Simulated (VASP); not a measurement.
Runs of VASP 6.6.1 on BaS. The structure is that of space group Fm-3m (No. 225), or close to it. The cells are those of the table. 

```csv
task,cell,k mesh,smearing,gap on the mesh (eV),pressure (GPa)
single point,"a = 4.549 Å, angles 60.0°, 2 atoms",4 × 4 × 4,gaussian 0.15 eV,2.14,0.5
single point,"a = 4.517 Å, angles 60.0°, 2 atoms",6 × 6 × 6,gaussian 0.1 eV,2.11,1.4
single point,"a = 4.543 Å, angles 60.0°, 2 atoms",6 × 6 × 6,gaussian 0.1 eV,2.14,(a)
relaxation of cell and atoms,"relaxed from a = 4.549 Å, angles 60.0°, 2 atoms",4 × 4 × 4,gaussian 0.15 eV,(b),-0.1
single point,"a = 4.548 Å, angles 119.9, 119.9, 90.2°, 2 atoms",5 × 5 × 5,gaussian 0.15 eV,2.25,0.4
```

Alike in all rows: level PBE; potentials or basis VASP PAW PBE potentials, release 64 (Ba_sv, S); no spin polarisation; cutoff (eV) 500.

Fill in the values left out.

(a) 0.6; (b) 2.16.

Caveats: some runs use coarse meshes; spin-orbit coupling is left out, which moves the levels of the heavy elements.

A k mesh can miss the band edges, and the runs leave out spin-orbit coupling on Ba.

Wall time of the runs with 2 atoms in the input: PBE cell relaxation, 20 s; PBE single point (4 runs), 15 to 25 s each. They ran on one MPI rank of Intel Xeon Platinum 8375C (Ice Lake). The times give a sense of scale, and aren't a controlled comparison. The hosts were shared with other jobs, which can slow a run.
